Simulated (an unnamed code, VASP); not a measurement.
# MgO in VASP and in the unnamed code

```
Mg O
1.0
     0.00000    2.10211    2.16517
     2.10211    0.00000    2.16517
     2.10211    2.10211    0.00000
Mg O
1 1
Direct
  0.00000 0.00000 0.00000
  0.50000 0.50000 0.50000
```

Change from the starting cell: strain +0.0300 x Voigt [0, 0, 1, 0, 0, 0], atoms carried along.

Alike in both runs: task single point; functional r2SCAN; k mesh 10 × 10 × 10; occupations gaussian, width 0.05 eV; no spin polarisation.

```csv
,VASP,unnamed code
version,VASP 6.6.1,unnamed code
potentials or method,"VASP PAW PBE potentials, release 64 (Mg_sv, O)","scalar-relativistic, plane waves, PAW"
plane-wave cutoff (eV),920,500
valence electrons in the cell,16,16
```

VASP gave:

```
gap on the k mesh at the Fermi level (eV)                     : 5.36
least direct gap on the mesh (eV)                             : 5.36
pressure (GPa)                                                : -3.8
traceless stress, the component that is largest in VASP (GPa) : -3.36
```

Which values does the unnamed code return?

gap on the k mesh at the Fermi level (eV): 5.34; least direct gap on the mesh (eV): 5.34; pressure (GPa): -4.3; traceless stress, the component that is largest in VASP (GPa): -3.39.

VASP's potentials were made for PBE, not for r2SCAN.

Run times:

- unnamed code: 3.5 s of wall time on 1 thread of an Arm Neoverse V1, started by `dft run input.yaml --threads 1 --pin off --max-ram 2560MiB --backend cpu --events-out ev --progress --plain --runs-dir out`.

Each time is that of a single run on a shared host, so it is rough. A run may also have computed things that aren't shown. The unnamed code was a development build. These times show the scale of the cost.
